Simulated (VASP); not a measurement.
Input of a VASP 6.6.1 run:

The input POSCAR:

```
Ta
1.0
   -1.6563726008      1.6563726008      1.6563726008
    1.6563726008     -1.6563726008      1.6563726008
    1.6563726008      1.6563726008     -1.6563726008
Ta
1
Direct
    0.0000000000      0.0000000000      0.0000000000
```

File INCAR.step1:

```
PREC = Accurate
ENCUT = 550
ISMEAR = -1
SIGMA = 0.05
LREAL = F
LASPH = T
NELM = 120
NBANDS = 12
GGA = PE
ALGO = Normal
EDIFF = 1E-5
LWAVE = T
LCHARG = F
GGA_COMPAT = F
```

File INCAR.step2:

```
PREC = Accurate
ENCUT = 550
EDIFF = 1E-6
ISMEAR = -1
SIGMA = 0.05
LREAL = F
LASPH = T
NELM = 120
ALGO = Normal
ISIF = 2
LWAVE = F
LCHARG = F
METAGGA = R2SCAN
LMIXTAU = T
NBANDS = 12
ISTART = 1
GGA_COMPAT = F
```

File KPOINTS:

```
Automatic mesh
0
Gamma
  9 9 9
```

Potentials or basis: VASP PAW PBE potentials, release 64 (Ta_pv).

Launch:

```bash
$ cat potpaw_PBE.64/Ta_pv/POTCAR > POTCAR
$ cp INCAR.step1 INCAR
$ mpirun -np 1 vasp_std > vasp.out
$ cp INCAR.step2 INCAR
$ mpirun -np 1 vasp_std > vasp.out
```

Task: Predict the band gap on the k mesh.

Result: Zero (an odd number of electrons rules out a gap without spin polarisation).

Task: What does it give for the pressure?

Result: 0.6 GPa.

Caveat: the PAW data sets were made with another functional, which shifts forces and pressure a little; spin-orbit coupling is left out, which moves the levels of the heavy elements.

Run time: the r2SCAN single point behind this took 35 s of wall time on one MPI rank of Intel Xeon (Emerald Rapids). The host was shared with other jobs, which can slow a run.
